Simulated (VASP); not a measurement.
# MgC63 (a cell with a defect) in VASP: single point with PBEsol

Aim: the single point of MgC63 (a cell with a defect) with PBEsol.

All numbers are computed with VASP 6.6.1; they aren't measurements. Logs are shortened: lines on timing, memory, paths and dates and some standing lists are left out, and cuts for length are marked.

### Step 1. The cell of the first run

The cell holds a defect, 64 atoms: a = 7.108 Å, b = 7.108 Å, c = 7.108 Å, α = 90.00°, β = 90.00°, γ = 90.00°.

### Step 2. Single point, PBEsol

The input, INCAR:

```
ALGO = Normal
EDIFF = 1E-6
ENCUT = 520
GGA = PS
GGA_COMPAT = False
ISIF = 2
ISMEAR = -1
ISYM = 0
LASPH = True
LCHARG = False
LREAL = Auto
LWAVE = False
NBANDS = 165
NELECT = 256.0
NELM = 120
PREC = Accurate
SIGMA = 0.05
```

The input, KPOINTS:

```
Automatic mesh
0
Gamma
  1 1 1
  0.25 0.25 0.25
```

The input, POSCAR:

```
MgC63
1.0
    7.1076060000      0.0000000000      0.0000000000
    0.0000000000      7.1076060000      0.0000000000
    0.0000000000      0.0000000000      7.1076060000
C Mg
63 1
Direct
    0.9995680000      0.0005560000      0.9997150000
    0.9994240000      0.0004020000      0.5000920000
    0.9993870000      0.5009140000      0.9994860000
    0.9996880000      0.5005470000      0.4997160000
    0.4999270000      0.0003920000      0.9994900000
    0.4996060000      0.0006430000      0.4997000000
    0.4995870000      0.5005350000      0.9998230000
    0.1254170000      0.1263840000      0.1255490000
    0.1217370000      0.1226770000      0.6235170000
    0.1216860000      0.6243290000      0.1217680000
    0.1251220000      0.6254460000      0.6246240000
    0.6233320000      0.1226800000      0.1218000000
    0.6244560000      0.1261240000      0.6246020000
    0.6244640000      0.6254430000      0.1252350000
    0.6469680000      0.6478830000      0.6471130000
    0.2497920000      0.2507510000      0.0007760000
    0.2463830000      0.2473130000      0.5036810000
    0.2497700000      0.7504550000      0.9988220000
    0.2459790000      0.7543580000      0.4960350000
    0.7494570000      0.2506960000      0.9988440000
    0.7533790000      0.2469100000      0.4960110000
    0.7493260000      0.7503470000      0.0004110000
    0.7526060000      0.7535800000      0.5037020000
    0.3754530000      0.3763890000      0.1254230000
    0.3518970000      0.3529650000      0.6484810000
    0.3763770000      0.8790900000      0.1217400000
    0.3750920000      0.8756750000      0.6245970000
    0.8780830000      0.3773300000      0.1217250000
    0.8747050000      0.3760090000      0.6245920000
    0.8743280000      0.8753620000      0.1252570000
    0.8774810000      0.8784870000      0.6235150000
    0.2498210000      0.0016440000      0.2499170000
    0.2497520000      0.9996760000      0.7496420000
    0.2463450000      0.5044740000      0.2464610000
    0.2459860000      0.4968370000      0.7535040000
    0.7494820000      0.9997120000      0.2498490000
    0.7493450000      0.0012490000      0.7495070000
    0.7533880000      0.4968150000      0.2460380000
    0.7525890000      0.5044800000      0.7527550000
    0.3754660000      0.1263080000      0.3755620000
    0.3763610000      0.1226450000      0.8781910000
    0.3516800000      0.6495200000      0.3518950000
    0.3750770000      0.6254080000      0.8748100000
    0.8781030000      0.1226170000      0.3764940000
    0.8743260000      0.1261000000      0.8745230000
    0.8747090000      0.6254450000      0.3751450000
    0.8774700000      0.6243480000      0.8776220000
    0.0006510000      0.2507670000      0.2499090000
    0.9987320000      0.2506770000      0.7496600000
    0.9987120000      0.7504950000      0.2498510000
    0.0002900000      0.7503340000      0.7495020000
    0.5035450000      0.2472990000      0.2464670000
    0.4958820000      0.2469600000      0.7534570000
    0.4958790000      0.7543360000      0.2461000000
    0.5035490000      0.7535460000      0.7527280000
    0.1253090000      0.3763830000      0.3755560000
    0.1216620000      0.3773270000      0.8782020000
    0.1216580000      0.8791180000      0.3765030000
    0.1251420000      0.8753380000      0.8745110000
    0.6485230000      0.3528290000      0.3519420000
    0.6244240000      0.3760120000      0.8748090000
    0.6244700000      0.8756720000      0.3751570000
    0.6233380000      0.8784770000      0.8775990000
    0.4983540000      0.4994190000      0.4981480000
```

Potentials or basis: VASP PAW PBE potentials, release 64 (C, Mg).

Run with:

```console
> cat potpaw_PBE.64/C/POTCAR potpaw_PBE.64/Mg/POTCAR > POTCAR
> mpirun -np 1 vasp_std > vasp.out
```

OUTCAR:

```text
EDIFF = 1E-6
   ENCUT = 520
   GGA = PS
   ISIF = 2
   ISMEAR = -1
   ISYM = 0
   LASPH = True
   LREAL = Auto
   NELECT = 256.0
   NELM = 120
   PREC = Accurate

 ion  position               nearest neighbor table
   1  1.000  0.001  1.000-  30 1.54  45 1.54  59 1.54   8 1.55
   2  0.999  0.000  0.500-  58 1.51  44 1.51  31 1.51   9 1.51
   3  0.999  0.501  0.999-  28 1.51  57 1.51  47 1.51  10 1.51
   4  1.000  0.501  0.500-  56 1.53  29 1.54  46 1.54  11 1.54
   5  0.500  0.000  0.999-  26 1.51  41 1.51  63 1.51  12 1.51
   6  0.500  0.001  0.500-  40 1.53  62 1.54  27 1.54  13 1.54
[... 8 lines left out ...]
  15  0.647  0.648  0.647-  39 1.47  55 1.47  23 1.47  64 1.83
  16  0.250  0.251  0.001-   8 1.53  24 1.54  41 1.55  57 1.55
  17  0.246  0.247  0.504-  25 1.48   9 1.51  40 1.55  56 1.55  64 2.53
[... 31 lines left out ...]
  49  0.999  0.251  0.750-  45 1.53  29 1.54   9 1.55  57 1.55
  50  0.999  0.750  0.250-  30 1.53  46 1.54  10 1.55  58 1.55
  51  0.000  0.750  0.750-  11 1.54  59 1.54  47 1.55  31 1.55
  52  0.504  0.247  0.246-  60 1.48  12 1.51  40 1.55  24 1.55  64 2.53
  53  0.496  0.247  0.753-  25 1.47  41 1.51  13 1.55  61 1.56  64 2.55
  54  0.496  0.754  0.246-  42 1.47  26 1.51  14 1.55  62 1.56  64 2.55
  55  0.504  0.754  0.753-  15 1.47  63 1.52  43 1.55  27 1.55  64 2.56
  56  0.125  0.376  0.376-   4 1.53  48 1.54  34 1.55  17 1.55
  57  0.122  0.377  0.878-   3 1.51  35 1.51  16 1.55  49 1.55
  58  0.122  0.879  0.377-   2 1.51  19 1.51  32 1.55  50 1.55
  59  0.125  0.875  0.875-  33 1.53  18 1.53  51 1.54   1 1.54
  60  0.649  0.353  0.352-  38 1.47  21 1.47  52 1.48  64 1.82
  61  0.624  0.376  0.875-   7 1.54  20 1.54  39 1.55  53 1.56
  62  0.624  0.876  0.375-  36 1.54   6 1.54  23 1.55  54 1.56
  63  0.623  0.878  0.878-   5 1.51  55 1.52  37 1.55  22 1.55
  64  0.498  0.499  0.498-  60 1.82  42 1.82  25 1.82  15 1.83  34 2.53  52 2.53  17 2.53  54 2.55
                            38 2.55  19 2.55  21 2.55  35 2.55  53 2.55  23 2.56  55 2.56  39 2.56

IMPORTANT INFORMATION: All symmetrisations will be switched off!
NOSYMM: (Re-)initialisation of all symmetry stuff for point group C_1.

----------------------------------------------------------------------------------------

                                     Primitive cell

  volume of cell :     359.0625

  direct lattice vectors                    reciprocal lattice vectors
     7.107606000  0.000000000  0.000000000     0.140694349  0.000000000  0.000000000
     0.000000000  7.107606000  0.000000000     0.000000000  0.140694349  0.000000000
     0.000000000  0.000000000  7.107606000     0.000000000  0.000000000  0.140694349

  length of vectors
     7.107606000  7.107606000  7.107606000     0.140694349  0.140694349  0.140694349

  position of ions in fractional coordinates (direct lattice)
     0.999568000  0.000556000  0.999715000
     0.999424000  0.000402000  0.500092000
     0.999387000  0.500914000  0.999486000
     0.999688000  0.500547000  0.499716000
     0.499927000  0.000392000  0.999490000
     0.499606000  0.000643000  0.499700000
[... 56 lines left out ...]
     0.623338000  0.878477000  0.877599000
     0.498354000  0.499419000  0.498148000

  ion indices of the primitive-cell ions
   primitive index   ion index
                 1           1
                 2           2
                 3           3
                 4           4
                 5           5
                 6           6
[... 56 lines left out ...]
                63          63
                64          64

----------------------------------------------------------------------------------------

 KPOINTS: Automatic mesh

Automatic generation of k-mesh.
 Grid dimensions read from file:
 generate k-points for:    1    1    1

 Generating k-lattice:

  Cartesian coordinates                     Fractional coordinates (reciprocal lattice)
     0.140694349  0.000000000  0.000000000     1.000000000  0.000000000  0.000000000
     0.000000000  0.140694349  0.000000000     0.000000000  1.000000000  0.000000000
     0.000000000  0.000000000  0.140694349     0.000000000  0.000000000  1.000000000

  Length of vectors
     0.140694349  0.140694349  0.140694349

  Shift w.r.t. Gamma in fractional coordinates (k-lattice)
     0.250000000  0.250000000  0.250000000

 Subroutine IBZKPT returns following result:
 ===========================================

 Found      4 irreducible k-points:

 Following reciprocal coordinates:
            Coordinates               Weight
  0.250000  0.250000  0.250000      2.000000
 -0.250000  0.250000  0.250000      2.000000
 -0.250000 -0.250000  0.250000      2.000000
  0.250000 -0.250000  0.250000      2.000000
   k-points           NKPTS =      4   k-points in BZ     NKDIM =      4   number of bands    NBANDS=    165
   number of dos      NEDOS =    301   number of ions     NIONS =     64
   total plane-waves  NPLWV = 157464
   dimension x,y,z NGX =    54 NGY =   54 NGZ =   54
   dimension x,y,z NGXF=   108 NGYF=  108 NGZF=  108
   ions per type =              63   1
   NGX,Y,Z   is equivalent  to a cutoff of  12.63, 12.63, 12.63 a.u.
   NGXF,Y,Z  is equivalent  to a cutoff of  25.26, 25.26, 25.26 a.u.
 SYSTEM =  unknown system
   PREC   = accura    normal or accurate (medium, high low for compatibility)
   ISTART =      0    job   : 0-new  1-cont  2-samecut
   ICHARG =      2    charge: 1-file 2-atom 10-const
   ISPIN  =      1    spin polarized calculation?
   LNONCOLLINEAR =      F non collinear calculations
   LSORBIT =      F    spin-orbit coupling
   LASPH  =      T    aspherical Exc in radial PAW
   ENCUT  =  520.0 eV  38.22 Ry    6.18 a.u.  13.22 13.22 13.22*2*pi/ulx,y,z
   NELM   =    120;   NELMIN=  2; NELMDL= -5     # of ELM steps
   EDIFF  = 0.1E-05   stopping-criterion for ELM
   LREAL  =      T    real-space projection
   EDIFFG = 0.1E-04   stopping-criterion for IOM
   NSW    =      0    number of steps for IOM
   IBRION =     -1    ionic relax: 0-MD 1-quasi-New 2-CG
   NFREE  =      0    steps in history (QN), initial steepest desc. (CG)
   ISIF   =      2    stress and relaxation
   ISYM   =      0    0-nonsym 1-usesym 2-fastsym
   POTIM  = 0.5000    time-step for ionic-motion
   TEBEG  =    0.0;   TEEND  =   0.0 temperature during run
   PSTRESS=    0.0 pullay stress
   NELECT =     256.0000    total number of electrons
   NUPDOWN=      -1.0000    fix difference up-down
   EMIN   =  10.00;   EMAX   =-10.00  energy-range for DOS
   EFERMI =   0.00;   METHOD = LEGACY
   ISMEAR =    -1;   SIGMA  =   0.05  broadening in eV -4-tet -1-fermi 0-gaus
   EFERMI_NEDOS =   21; number of points for ismear=-14 and -15
   IALGO  =     38    algorithm
   IMIX   =      4    mixing-type and parameters
     AMIX     =   0.40;   BMIX     =  1.00
     AMIX_MAG =   1.60;   BMIX_MAG =  1.00
  volume/ion in A,a.u.               =       5.61        37.86
  Fermi-wavevector in a.u.,A,eV,Ry     =   1.462508  2.763739 29.101890  2.138929
  Thomas-Fermi vector in A             =   2.578713
   LORBIT       =      0    0 simple, 1 ext, 2 COOP (PROOUT), +10 PAW based schemes
   GGA     = PS    functional components
   LHFCALC =     F    Hartree Fock is set to
   AEXX    =    0.0000 exact exchange contribution
   IVDW    =     0    specifies the selected vdW correction
   LEPSILON=     F    determine dielectric tensor
   LRPA    =     F    only Hartree local field effects (RPA)
 non-spin polarized calculation
  energy-cutoff  :      520.00
  volume of cell :      359.06
 maximum number of plane-waves:      9651
 NGX is ok and might be reduce to    54

 number of electron     256.0000004 magnetization

 Free energy of the ion-electron system (eV)
  ---------------------------------------------------
  ext. energy  EPLUGINS =         0.00000000
  ---------------------------------------------------
  free energy    TOTEN  =      -574.15468954 eV

  energy without entropy =     -574.15468954  energy(sigma->0) =     -574.15468954

 E-fermi :  12.7478     XC(G=0): -13.5294

 val. band max:       11.4796916456   @ k =  -0.2500   0.2500   0.2500
 cond. band min:      14.5497307176   @ k =   0.2500   0.2500   0.2500
 fundamental gap:      3.0700390720
 Fermi energy:        12.7477644957

 k-point     1 :       0.2500    0.2500    0.2500
  band No.  band energies     occupation
      1     -11.4958      2.00000
      2     -10.4024      2.00000
      3     -10.4019      2.00000
      4     -10.1455      2.00000
      5      -9.2466      2.00000
      6      -9.2464      2.00000
[... 132 lines left out ...]
    139      16.3269      0.00000
    140      16.5521      0.00000

 k-point     2 :      -0.2500    0.2500    0.2500
  band No.  band energies     occupation
      1     -11.4958      2.00000
      2     -10.4040      2.00000
      3     -10.4018      2.00000
      4     -10.1433      2.00000
      5      -9.2482      2.00000
      6      -9.2466      2.00000
[... 132 lines left out ...]
    139      16.3348      0.00000
    140      16.5431      0.00000

 k-point     3 :      -0.2500   -0.2500    0.2500
  band No.  band energies     occupation
      1     -11.4958      2.00000
      2     -10.4040      2.00000
      3     -10.4021      2.00000
      4     -10.1429      2.00000
      5      -9.2486      2.00000
      6      -9.2465      2.00000
[... 132 lines left out ...]
    139      16.3348      0.00000
    140      16.5432      0.00000

 k-point     4 :       0.2500   -0.2500    0.2500
  band No.  band energies     occupation
      1     -11.4957      2.00000
      2     -10.4040      2.00000
      3     -10.4022      2.00000
      4     -10.1428      2.00000
      5      -9.2485      2.00000
      6      -9.2466      2.00000
[... 132 lines left out ...]
    139      16.3350      0.00000
    140      16.5425      0.00000
 [bands above 140 left out]

------------------------ aborting loop because EDIFF is reached ----------------------------------------

  FORCE on cell =-STRESS in cart. coord.  units (eV):
  Direction    XX          YY          ZZ          XY          YZ          ZX
  --------------------------------------------------------------------------------------
  -------------------------------------------------------------------------------------
  Total       62.7087364     62.6794020     62.6794035     -0.7411059     -0.6570663     -0.6701177
  in kB      279.8134565    279.6825631    279.6825695     -3.3068981     -2.9319042     -2.9901409
  external PRESSURE =     279.7261964 kB  Pullay stress =       0.0000000 kB

 VOLUME and BASIS-vectors are now :
 -----------------------------------------------------------------------------
  energy-cutoff  :      520.00
  volume of cell :      359.06
      direct lattice vectors                 reciprocal lattice vectors
     7.107606000  0.000000000  0.000000000     0.140694349  0.000000000  0.000000000
     0.000000000  7.107606000  0.000000000     0.000000000  0.140694349  0.000000000
     0.000000000  0.000000000  7.107606000     0.000000000  0.000000000  0.140694349

 POSITION                                       TOTAL-FORCE (eV/Angst)
 -----------------------------------------------------------------------------------
      7.10454      0.00395      7.10558         0.076382      0.065108      0.078494
      7.10351      0.00286      3.55446         0.084739      0.078019     -0.034257
      7.10325      3.56030      7.10395         0.090081     -0.036613      0.090777
      7.10539      3.55769      3.55178         0.067059      0.071503      0.076482
      3.55328      0.00279      7.10398        -0.021387      0.079200      0.088605
      3.55100      0.00457      3.55167         0.075295      0.061612      0.079502
[... 56 lines left out ...]
      4.43044      6.24387      6.23763        -0.056484     -0.015773     -0.006533
      3.54210      3.54967      3.54064         0.142854      0.148361      0.173689
 -----------------------------------------------------------------------------------
    total drift:                                0.038190     -0.043090      0.033703

  FREE ENERGIE OF THE ION-ELECTRON SYSTEM (eV)
  ---------------------------------------------------
  free  energy   TOTEN  =      -574.1546895423 eV

  energy  without entropy=     -574.1546895423  energy(sigma->0) =     -574.15468954
```

Wall time 6.4 min (1 thread of Intel Xeon (Emerald Rapids), shared host); peak memory 0.47 GiB.

Results:

```
Free energy   : -574.1547 eV
Largest force : 0.296 eV/Å
```

Forces on the atoms (eV/Å):
```
C    0.076  0.065  0.078
C    0.085  0.078 -0.034
C    0.090 -0.037  0.091
C    0.067  0.072  0.076
C   -0.021  0.079  0.089
C    0.075  0.062  0.080
C    0.076  0.072  0.059
C   -0.079 -0.084 -0.080
C   -0.048 -0.048 -0.040
C   -0.042 -0.048 -0.034
C   -0.080 -0.049 -0.052
C   -0.032 -0.049 -0.039
C   -0.044 -0.089 -0.054
C   -0.048 -0.054 -0.078
C    0.001  0.003 -0.002
C    0.081  0.091  0.056
C    0.036  0.050  0.118
C    0.050  0.075  0.075
C    0.090  0.026  0.039
C    0.070  0.067  0.069
C    0.021  0.120  0.035
C    0.060  0.063  0.048
C    0.101  0.095 -0.067
C   -0.107 -0.101 -0.068
C   -0.176 -0.220  0.007
C   -0.049 -0.086 -0.055
C   -0.022 -0.101 -0.070
C   -0.071 -0.052 -0.061
C   -0.092 -0.016 -0.063
C   -0.058 -0.073 -0.045
C   -0.003 -0.015 -0.065
C    0.076  0.063  0.081
C    0.060  0.079  0.064
C    0.030  0.137  0.037
C    0.100  0.050  0.016
C    0.069  0.069  0.061
C    0.056  0.058  0.052
C    0.024  0.055  0.110
C    0.107 -0.055  0.097
C   -0.110 -0.076 -0.106
C   -0.052 -0.059 -0.083
C   -0.166 -0.010 -0.192
C   -0.028 -0.058 -0.097
C   -0.085 -0.056 -0.052
C   -0.059 -0.047 -0.071
C   -0.100 -0.062 -0.015
C   -0.014 -0.066 -0.017
C    0.059  0.087  0.081
C    0.069  0.071  0.058
C    0.073  0.071  0.057
C    0.045  0.064  0.058
C    0.128  0.050  0.042
C    0.027  0.117  0.018
C    0.033  0.027  0.097
C   -0.058  0.101  0.099
C   -0.073 -0.099 -0.100
C   -0.067 -0.050 -0.070
C   -0.061 -0.089 -0.046
C   -0.046 -0.070 -0.071
C   -0.001 -0.224 -0.194
C   -0.059 -0.014 -0.087
C   -0.070 -0.097 -0.005
C   -0.056 -0.016 -0.007
Mg   0.143  0.148  0.174
```

Caveat: the cell carries a net charge on a neutralising background, which shifts energy and pressure; the cell is charged against a uniform background, so pressure and absolute levels hang on convention; the PAW data sets were made with another functional, which shifts forces and pressure a little.
